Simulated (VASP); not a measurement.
## Ni: single point with LDA

System: Ni, a slab with vacuum.

```
Ni
1.0
     2.42189    0.00000    0.00000
    -1.21095    2.09742    0.00000
     0.00000    0.00000   25.88730
Ni
6
Direct
  0.16667 0.33333 0.30903
  0.50000 0.00000 0.38542
  0.83333 0.66667 0.46181
  0.16667 0.33333 0.53819
  0.50000 0.00000 0.61458
  0.83333 0.66667 0.69097
```

```yaml
Program: VASP 6.6.1
Task: single point
Functional: LDA
Potentials_or_basis: VASP PAW LDA potentials, release 64 (Ni)
Cutoff: 520 eV
k_mesh: 19 × 19 × 1
Occupations: fermi-dirac, width 0.1 eV
Spin: collinear spin, ferromagnetic start
Starting_moments: "[1.0, 1.0, 1.0, 1.0, 1.0, 1.0] μB"
Dipole_correction: yes
k_mesh_for_the_DOS: 29 × 29 × 1
Occupations_for_the_DOS: tetrahedron
Further_INCAR_settings: ALGO = Normal; EDIFF = 1e-06
```

The net moment is 3.46 μB per cell and the site moments are Ni +0.60, +0.62, +0.59 (each value once) μB. The valence electrons inside the program's atomic spheres are Ni 9.31, 9.46 (each value once).

Levels at points of the mesh, in eV from the Fermi level:
Spin up:
```
           k point  band 29  band 30  band 31  band 32  band 33  band 34
(0.00, 0.00, 0.00)    -1.12    -0.84    -0.84    -0.59    -0.59    -0.49
```
Spin down:
```csv
k point,band 24,band 25,band 26,band 27,band 28,band 29,band 30,band 31
"(0.00, 0.00, 0.00)",-0.75,-0.75,-0.70,-0.70,-0.53,-0.53,-0.26,-0.25
```

It took 15 min on 4 MPI ranks on Oxide Virtual Turin-like Processor, on a shared host, peak memory 0.59 GiB a rank.
